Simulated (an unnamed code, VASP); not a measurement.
**One calculation of Na2Hg, two programs**

Contents of INCAR:

```
ALGO = Normal ; EDIFF = 1E-7
EDIFFG = -0.001 ; ENCUT = 500
GGA = PE ; GGA_COMPAT = False
IBRION = 2 ; ISIF = 3
ISMEAR = -1 ; LASPH = True
LCHARG = False ; LREAL = False
LWAVE = False ; NELM = 120
NELMIN = 4 ; NSW = 80
PREC = Accurate ; SIGMA = 0.15
```

File KPOINTS:

```
k-points
0
Gamma
  12 12 6
```

POSCAR

```
Na2Hg
1.0
    5.4149935056      0.0000000000      0.0000000000
   -2.7074967528      4.6895219372      0.0000000000
    0.0000000000      0.0000000000      6.7686161915
Na Hg
4 2
Direct
    0.3333333333      0.6666666667      0.2500000000
    0.6666666667      0.3333333333      0.7500000000
    0.0000000000      0.0000000000      0.0000000000
    0.0000000000      0.0000000000      0.5000000000
    0.3333333333      0.6666666667      0.7500000000
    0.6666666667      0.3333333333      0.2500000000
```

Input for the unnamed code:

```yaml
crystal:
  lattice:
    - [5.4149935056, 0.0, 0.0]
    - [-2.7074967528, 4.6895219372, 0.0]
    - [0.0, 0.0, 6.7686161915]
  atoms:
    - { symbol: Na, position: [0.3333333333, 0.6666666667, 0.25] }
    - { symbol: Na, position: [0.6666666667, 0.3333333333, 0.75] }
    - { symbol: Na, position: [0.0, 0.0, 0.0] }
    - { symbol: Na, position: [0.0, 0.0, 0.5] }
    - { symbol: Hg, position: [0.3333333333, 0.6666666667, 0.75] }
    - { symbol: Hg, position: [0.6666666667, 0.3333333333, 0.25] }
basis:
  ecutwfc: 420
kpoints:
  mp_grid: { grid: [12, 12, 6] }
hamiltonian:
  xc: pbe
scf:
  occupations: { method: fermi_dirac, width: 0.15 }
output:
  forces: true
  stress: true
  eigenvalues: true
  write_density: true
  write_potential: true
  elf: true
  volumetric_format: npy
relax:
  adjacent_minimum: "off"
  f_tol: 0.001
  max_steps: 60
  cell: { stress_tol: 0.01 }
```

Alike in both runs: task relaxation of cell and atoms; functional PBE; k mesh 12 × 12 × 6; occupations fermi-dirac, width 0.15 eV; no spin polarisation.

|  | VASP | unnamed code |
| --- | --- | --- |
| version | VASP 6.6.1 | unnamed code |
| potentials or method | VASP PAW PBE potentials, release 64 (Na_pv, Hg) | scalar-relativistic, plane waves, PAW |
| plane-wave cutoff (eV) | 500 | 420 |
| valence electrons in the cell | 52 | 76 |

```tsv
	VASP	unnamed code	unnamed code less VASP
gap on the k mesh at the Fermi level, each at its own relaxed structure (eV)	none	none	-
relaxed volume (Å³/atom)	28.64	28.71	+0.070
relaxed length of the cell vector where the two differ most in proportion (Å)	6.744	6.752	+0.0075
```

A gap of «none» marks a metal or a gap that the smearing closes. VASP's potentials hold 52 valence electrons a cell and the unnamed code's 76, so a difference there can come from the potentials and not from the codes.

Neither program's run includes spin-orbit coupling.

How long it took:

|  | unnamed code | VASP |
| --- | --- | --- |
| wall time | 39 s | not given |
| run on | 1 thread | 1 core |
| processor | AMD EPYC 9R45 (Zen 5) | virtual AMD Turin |
| launch command | `dft run input.yaml --threads 1 --pin off --max-ram 2560MiB --backend cpu --events-out ev --progress --plain --runs-dir out` | `mpirun -np 1 vasp_std > vasp.out` |

Each time is that of a single run on a host shared with other jobs, which can slow it. The unnamed code's time covers its whole relaxation, of 4 steps. The unnamed code was a development build. These times show the scale of the cost.
